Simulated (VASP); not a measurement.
Wanted: the native input for a VASP 6.6.1 run.

```yaml
Task: single point
Functional: PBE
Potentials_or_basis: VASP PAW PBE potentials, release 64 (In_d, Bi_d, Se)
Cutoff: 500 eV
k_mesh: 3 × 3 × 2
Occupations: gaussian, width 0.15 eV
Spin: no spin polarisation
Dipole_correction: no
Further_INCAR_settings: ALGO = Normal; EDIFF = 1e-06; NBANDS = 35
```

The structure of InBiSe4 lies in POSCAR:

```
InBiSe4
1.0
    5.0812474407     -2.1919246238     -0.3486443598
    5.0812474407      2.1919246238     -0.3486443598
   -5.4105451228      0.0000000000      8.5071532029
In Bi Se
1 1 4
Direct
    0.0000000000      0.0000000000      0.0000000000
    0.5000000000      0.5000000000      0.5000000000
    0.9595230415      0.9595230415      0.2779812621
    0.2973661321      0.2973661321      0.7582610167
    0.0404769585      0.0404769585      0.7220187379
    0.7026338679      0.7026338679      0.2417389833
```

The cell was generated, and may not be a known phase.

These files were run (other wordings do the same):

INCAR

```
SYSTEM = InBiSe4
PREC = Accurate
ENCUT = 500
EDIFF = 1E-6
ISMEAR = 0
SIGMA = 0.15
LREAL = .False.
LASPH = .True.
NELM = 120
ALGO = Normal
ISIF = 2
LWAVE = .False.
LCHARG = .False.
GGA = PE
NBANDS = 35
GGA_COMPAT = .False.
```

KPOINTS

```
regular mesh
0
Gamma
  3 3 2
  0 0 0
```

Potentials or basis: VASP PAW PBE potentials, release 64 (In_d, Bi_d, Se).

Run with:

```bash
$ cat potpaw_PBE.64/In_d/POTCAR potpaw_PBE.64/Bi_d/POTCAR potpaw_PBE.64/Se/POTCAR > POTCAR
$ mpirun -np 1 vasp_std > vasp.out
```

It gave:

| Item | Value |
| --- | --- |
| Pressure | 0.2 GPa |
| Largest force | 0.015 eV/Å |
| Band gap on the k mesh | zero (bands 26 and 27 overlap by 0.49 eV) |

Caveat: the k points lie up to 0.54 Å⁻¹ apart; spin-orbit coupling is left out, which moves the levels of the heavy elements.

Run time: 86 s on 1 thread of Intel Xeon 8481C, on a shared host, peak memory 0.36 GiB.
